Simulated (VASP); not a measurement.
Input of a VASP 6.6.1 run:

File INCAR:

```
SYSTEM = TiAl3
  ALGO = Fast
  EDIFF = 1E-6
  EDIFFG = -0.01
  ENCUT = 600
  GGA = PE
  IBRION = 2
  ISIF = 3
  ISMEAR = -1
  IVDW = 12
  LASPH = .TRUE.
  LCHARG = .FALSE.
  LREAL = .FALSE.
  LWAVE = .FALSE.
  NELM = 60
  NSW = 60
  PREC = Accurate
  SIGMA = 0.05
```

The input KPOINTS:

```
k-points
0
G
  10 10 10
  0 0 0
```

File POSCAR:

```
TiAl3
1.0
   -1.9111067713      1.9111067713      4.2806687947
    1.9111067713     -1.9111067713      4.2806687947
    1.9111067713      1.9111067713     -4.2806687947
Ti Al
1 3
Direct
    0.0000000000      0.0000000000      0.0000000000
    0.2500000000      0.7500000000      0.5000000000
    0.7500000000      0.2500000000      0.5000000000
    0.5000000000      0.5000000000      0.0000000000
```

Potentials or basis: VASP PAW PBE potentials, release 64 (Ti_sv, Al).

Run with:

```bash
$ cat potpaw_PBE.64/Ti_sv/POTCAR potpaw_PBE.64/Al/POTCAR > POTCAR
$ mpirun -np 1 vasp_std > vasp.out
```

What does it give for the relaxed volume?

15.29 Å³/atom.

Predict the relaxed cell.

a = 5.023 Å, b = 5.023 Å, c = 5.023 Å, α = 135.60°, β = 135.60°, γ = 64.61°.

Step by step:
| step | energy change (eV) | largest force (eV/Å) | pressure (GPa) | volume (Å³) |
| --- | --- | --- | --- | --- |
| 1 | 0.0000 | 0.0000 | -2.46 | 62.54 |
| 2 | -0.0075 | 0.0000 | 1.47 | 60.39 |
| 3 | -0.0109 | 0.0000 | 0.02 | 61.15 |
| 4 | -0.0109 | 0.0000 | -0.03 | 61.17 |
| 5 | -0.0110 | 0.0000 | -0.05 | 61.17 |

The PBE+D3(BJ) cell relaxation behind this (4 atoms in its input) took 17 min of wall time on one MPI rank of Intel Xeon Platinum 8488C (Sapphire Rapids). The host was shared, so the time is rough.
